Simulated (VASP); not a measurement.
A run of VASP 6.6.1 is set up as follows.

Contents of INCAR:

```
SYSTEM = InAs
PREC = Accurate
ENCUT = 520
EDIFF = 1E-7
ISMEAR = 0
SIGMA = 0.1
LREAL = .False.
LASPH = .True.
NELM = 100
ALGO = Normal
ISIF = 2
LWAVE = .False.
LCHARG = .True.
LELF = .True.
LVHAR = .True.
NBANDS = 26
```

The input KPOINTS:

```
regular mesh
0
Gamma
  10 8 10
  0 0 0
```

Contents of POSCAR:

```
InAs
1.0
    4.2690885202      0.0000000000      0.0000000000
    0.0000000000      6.0374028843      0.0000000000
    0.0000000000      0.0000000000      4.2552499044
In As
2 2
Direct
    0.0000000000     -0.0002786283      0.0000000000
    0.5000000000      0.4997213717      0.5000000000
    0.0000000000      0.2502786283      0.5000000000
    0.5000000000      0.7502786283      0.0000000000
```

Potentials or basis: VASP PAW LDA potentials, release 64 (In_d, As).

Command:

```sh
$ cat potpaw_LDA.64/In_d/POTCAR potpaw_LDA.64/As/POTCAR > POTCAR
$ mpirun -np 1 vasp_std > vasp.out
```

Problem. Predict the pressure.

Solution. 0.0 GPa.

Stress tensor (GPa, compression positive):
```
-0.09  0.00  0.00
 0.00 -0.04  0.00
 0.00  0.00  0.15
```

Run time: the LDA single point behind this (4 atoms in its input) needed 2.5 min (wall time) on one MPI rank of Intel Xeon Platinum 8559C (Emerald Rapids). The host was shared with other jobs, which can slow a run.
